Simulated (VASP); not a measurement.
Input of a VASP 6.6.1 run:

INCAR

```
SYSTEM = InSb
PREC     = Accurate       ! precision mode
ENCUT    = 500            ! plane-wave cutoff, eV
EDIFF    = 1E-6           ! SCF threshold, eV
ISMEAR   = 0              ! smearing method
SIGMA    = 0.01           ! smearing width, eV
LREAL    = .False.        ! projectors in reciprocal space
LASPH    = .True.         ! aspherical terms in the spheres
NELM     = 120            ! most SCF steps
ALGO     = Normal         ! electronic algorithm
ISIF     = 2              ! what is computed and relaxed
LWAVE    = .False.        ! write WAVECAR
LCHARG   = .False.        ! write CHGCAR
GGA      = PS             ! functional
NBANDS   = 16             ! bands
GGA_COMPAT= .False.
```

KPOINTS

```
regular mesh
0
Gamma
  10 10 10
  0 0 0
```

POSCAR

```
InSb
1.0
    0.0000000000      3.2599850288      3.2599850288
    3.2599850288      0.0000000000      3.2599850288
    3.2599850288      3.2599850288      0.0000000000
In Sb
1 1
Direct
    0.0000000000      0.0000000000      0.0000000000
    0.2500000000      0.2500000000      0.2500000000
```

Potentials or basis: VASP PAW PBE potentials, release 64 (In_d, Sb).

Launch:

```console
$ cat potpaw_PBE.64/In_d/POTCAR potpaw_PBE.64/Sb/POTCAR > POTCAR
$ mpirun -np 1 vasp_std > vasp.out
```

(1) Predict the pressure.

(2) Estimate the band gap on the k mesh.

Results:

(1) 0.0 GPa.

(2) zero (filled and empty bands touch).

Caveat: semilocal functionals underestimate gaps, and a narrow one can read as zero; the PAW data sets were made with another functional, which shifts forces and pressure a little; spin-orbit coupling is left out, which moves the levels of the heavy elements.

The PBEsol single point behind this (2 atoms in its input) took 35 s on one MPI rank of Intel Xeon Platinum 8259CL (Skylake/Cascade Lake). The host was shared with other jobs.
